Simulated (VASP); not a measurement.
Wanted: the native input for a VASP 6.6.1 run.

| Property | Result |
| --- | --- |
| Task | single point |
| Functional | HSE06 |
| Potentials or basis | VASP PAW PBE potentials, release 64 (Cd, Si, N) |
| Cutoff | 520 eV |
| k mesh | 6 × 6 × 4 |
| Occupations | fermi-dirac, width 0.02 eV |
| Spin | no spin polarisation |
| Dipole correction | no |
| Grid for exact exchange (PRECFOCK) | Normal |
| Further INCAR settings | ALGO = Normal; EDIFF = 1e-06; NBANDS = 21 |
| Share of exact exchange | 0.25 |
| Screening parameter | 0.2079 1/Å |

Crystal: CdSiN2.

```
Cd Si N
1.0
     3.11732    0.00000    0.00000
    -1.55866    2.69968    0.00000
     0.00000    0.00000    5.56478
Cd Si N
1 1 2
Cartesian
  0.0000 1.7998 0.0645
  1.5587 0.8999 2.8950
  0.0000 1.7998 2.2771
  1.5587 0.8999 4.5017
```

This cell differs from its parent crystal: uniaxial z strain -3.1%.

One way to write it, as run:

POSCAR

```
CdSiN2
1.0
    3.1173230751      0.0000000000      0.0000000000
   -1.5586615375      2.6996809749      0.0000000000
    0.0000000000      0.0000000000      5.5647827902
Cd Si N
1 1 2
Direct
    0.3333333333      0.6666666667      0.0115912904
    0.6666666667      0.3333333333      0.5202445525
    0.3333333333      0.6666666667      0.4092048392
    0.6666666667      0.3333333333      0.8089593179
```

INCAR.step1

```
ALGO = Normal
EDIFF = 1E-5
ENCUT = 520
GGA = PE
ISIF = 2
ISMEAR = -1
LASPH = True
LREAL = False
LWAVE = True
NBANDS = 21
NELM = 100
PREC = Accurate
SIGMA = 0.02
```

INCAR.step2

```
ALGO = Normal
EDIFF = 1E-6
ENCUT = 520
GGA = PE
HFSCREEN = 0.2079
ISIF = 2
ISMEAR = -1
ISTART = 1
LASPH = True
LCHARG = True
LELF = True
LHFCALC = True
LREAL = False
LVHAR = True
LWAVE = False
NBANDS = 21
NELM = 100
PREC = Accurate
PRECFOCK = Normal
SIGMA = 0.02
```

KPOINTS

```
k-points
0
Gamma
  6 6 4
```

Potentials or basis: VASP PAW PBE potentials, release 64 (Cd, Si, N).

Launch:

```sh
$ cat potpaw_PBE.64/Cd/POTCAR potpaw_PBE.64/Si/POTCAR potpaw_PBE.64/N/POTCAR > POTCAR
$ cp INCAR.step1 INCAR
$ mpirun -np 1 vasp_std > vasp.out
$ cp INCAR.step2 INCAR
$ mpirun -np 1 vasp_std > vasp.out
```

It gave:

```json
{
 "Pressure": "6.6 GPa",
 "Largest force": "0.206 eV/Å",
 "Band gap on the k mesh": "0.89 eV"
}
```

Caveat: the cell differs from its parent crystal (uniaxial z strain -3.1%); the stress differs along the axes, from 4 to 13 GPa; the PAW data sets were made with another functional, which shifts forces and pressure a little.

It took 40 min on 1 thread of Intel(R) Xeon(R) 6975P-C (Granite Rapids) (shared host), peak memory 0.3 GiB.
